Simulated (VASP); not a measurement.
**HC4: single point with r2SCAN**

HC4, a slab with vacuum:

```xyz
20
Lattice="5.0350 0.0000 0.0000 0.0000 2.5175 0.0000 0.0000 0.0000 19.7329" Properties=species:S:1:pos:R:3 pbc="T T T"
C     2.5175    1.2588    4.6524
C     0.0000    1.2588    4.6524
C     2.5175    0.0000    5.5425
C     0.0000    0.0000    5.5425
C     3.7763    0.0000    6.4325
C     1.2588    0.0000    6.4325
C     3.7763    1.2588    7.3226
C     1.2588    1.2588    7.3226
C    -0.0582    1.2588    8.2796
C     2.5460    1.2588    8.1255
C    -0.0763    0.0000    9.2113
C     2.5879    0.0000    8.9702
C     1.2530    0.0000    9.8768
C     3.6157    0.0000   10.2088
C     1.8192    1.2588   10.2884
C     3.0934    1.2588   11.1364
H     3.2371    1.2588    3.9121
H     1.7979    1.2588    3.9121
H     0.7168    1.2588    3.9084
H    -0.7168    1.2588    3.9084
```

```
Program                : VASP 6.6.1
Task                   : single point
Functional             : r2SCAN
Potentials or basis    : VASP PAW PBE potentials, release 64 (C, H)
Cutoff                 : 520 eV
k mesh                 : 5 × 10 × 1
Occupations            : gaussian, width 0.05 eV
Spin                   : no spin polarisation
Dipole correction      : yes
Further INCAR settings : LREAL = Auto; ALGO = Normal; EDIFF = 1e-06; NBANDS = 50
```

The largest force is 8.881 eV/Å and the band gap on the k mesh is 1.22 eV (least direct gap 1.65 eV).

Forces on the atoms (eV/Å):
```
C   -0.027  0.000  1.900
C    0.026  0.000  1.800
C    0.070  0.000 -1.626
C   -0.051  0.000 -1.745
C    0.672  0.000 -0.394
C   -0.675  0.000  0.003
C    0.800  0.000 -1.419
C   -0.807  0.000  0.090
C    0.022  0.000 -0.016
C   -0.029  0.000 -0.010
C   -0.030  0.000  0.018
C    0.010  0.000  0.016
C   -0.044  0.000  0.011
C    0.034  0.000  0.010
C   -0.001  0.000  8.881
C    0.026  0.000 -7.297
H    0.060  0.000 -0.050
H   -0.054  0.000 -0.055
H    0.056  0.000 -0.061
H   -0.058  0.000 -0.055
```

Levels at points of the mesh, in eV from the valence-band top:
```csv
k point,band 30,band 31,band 32,band 33,band 34,band 35,band 36,band 37,band 38,band 39
"(0.00, 0.00, 0.00)",-1.76,-1.70,-0.41,-0.37,-0.24,1.41,2.41,3.19,3.66,4.38
"(0.00, 0.50, 0.00)",-3.77,-3.62,-2.69,-1.30,-1.16,1.22,4.36,4.52,5.09,5.27
```

Run time: 14 min on 1 thread of AMD EPYC 9R45 96-Core Processor (Zen 5), with other jobs on the host, peak memory 0.39 GiB.

Caveat: the PAW data sets were made with another functional, which shifts forces and pressure a little.
